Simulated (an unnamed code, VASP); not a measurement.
## One calculation of GaAs, two programs

```
Ga As
1.0
     0.00000    2.71917    2.92378
     2.71917    0.00000    2.92378
     2.71917    2.71917    0.00000
Ga As
1 1
Direct
  0.00000 0.00000 0.00000
  0.25000 0.25000 0.25000
```

Change from the starting cell: strained cell.

Alike in both runs: functional PBEsol; k mesh 10 × 10 × 10; occupations gaussian, width 0.02 eV; no spin polarisation.

The unnamed code relaxed the structure, and its values are those at the end. VASP's run is a single point on that final structure, the one shown.

|  | VASP | unnamed code |
| --- | --- | --- |
| version | VASP 6.6.1 | unnamed code |
| potentials or method | VASP PAW PBE potentials, release 64 (Ga_d, As) | scalar-relativistic, plane waves, PAW |
| plane-wave cutoff (eV) | 500 | 420 |
| valence electrons in the cell | 18 | 28 |

VASP gave:

```
gap on the k mesh at the Fermi level (eV) : 0.59
least direct gap on the mesh (eV)         : 0.59
pressure (GPa)                            : 3.7
```

What did the unnamed code give for the same quantities?

gap on the k mesh at the Fermi level (eV): 0.57; least direct gap on the mesh (eV): 0.57; pressure (GPa): 3.5.

VASP's potentials were made for PBE, not for PBEsol. VASP's potentials hold 18 valence electrons a cell and the unnamed code's 28, so a difference there can come from the potentials and not from the codes. The unnamed code's warnings: stress scf threshold loose.

Cost of the runs:

|  | unnamed code | VASP |
| --- | --- | --- |
| wall time | 3 s | not given |
| run on | 4 threads | 1 core |
| processor | AMD EPYC 7R43 (Zen 3) | Intel Xeon 8259CL |
| launch command | `dft run input.yaml --threads 4 --pin off --max-ram 8192MiB --backend cpu --events-out ev --progress --plain --runs-dir out` | `mpirun -np 1 vasp_std > vasp.out` |

Each run was timed once on a host shared with other jobs, which can slow it. The unnamed code's time covers its whole relaxation. The unnamed code was a development build. These times show the scale of the cost.
